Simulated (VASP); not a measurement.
Set up this calculation in VASP 6.6.1, as the native input.

- Task: relaxation of cell and atoms
- Functional: PBEsol
- Potentials or basis: VASP PAW PBE potentials, release 64 (Cu)
- Cutoff: 600 eV
- k mesh: 8 × 8 × 8
- Occupations: gaussian, width 0.1 eV
- Spin: no spin polarisation
- Dipole correction: no
- Further INCAR settings: ALGO = Normal; EDIFF = 1e-07; IBRION = 2; EDIFFG = -0.05; NSW = 80; ISIF = 3

The structure of Cu lies in POSCAR:

```
Cu
1.0
   -1.5887724451      1.5887724451      1.5887724451
    1.5887724451     -1.5887724451      1.5887724451
    1.5887724451      1.5887724451     -1.5887724451
Cu
1
Direct
    0.0000000000      0.0000000000      0.0000000000
```

This isn't the form of Cu at room conditions, which is fcc.

One way to write it, as run:

INCAR

```
PREC = Accurate
ENCUT = 600
EDIFF = 1E-7
ISMEAR = 0
SIGMA = 0.1
LREAL = False
LASPH = True
NELM = 120
ALGO = Normal
ISIF = 3
LWAVE = False
LCHARG = False
GGA = PS
IBRION = 2
NSW = 80
EDIFFG = -0.05
GGA_COMPAT = False
NELMIN = 4
```

KPOINTS

```
Automatic mesh
0
Gamma
  8 8 8
```

Potentials or basis: VASP PAW PBE potentials, release 64 (Cu).

Launch:

```bash
$ cat potpaw_PBE.64/Cu/POTCAR > POTCAR
$ mpirun -np 1 vasp_std > vasp.out
```

Results of the run:

The relaxed volume is 11.40 Å³/atom. The relaxed cell is a = 2.456 Å, b = 2.456 Å, c = 2.456 Å, α = 109.47°, β = 109.47°, γ = 109.47° and the space group after relaxing (to 0.1 Å) is Im-3m (No. 229). The energy gained by relaxing is 478.1 meV/atom. The ionic steps are 3 and the pressure after relaxing is 0.2 GPa. The band gap on the k mesh is zero (an odd number of electrons rules out a gap without spin polarisation).

Caveat: the volume moved by over 15 % at a fixed basis, so the end points are rough; the PAW data sets were made with another functional, which shifts forces and pressure a little.

Run time: 8 s on 1 thread of Intel(R) Xeon(R) Processor (Emerald Rapids), on a shared host, peak memory 0.14 GiB.
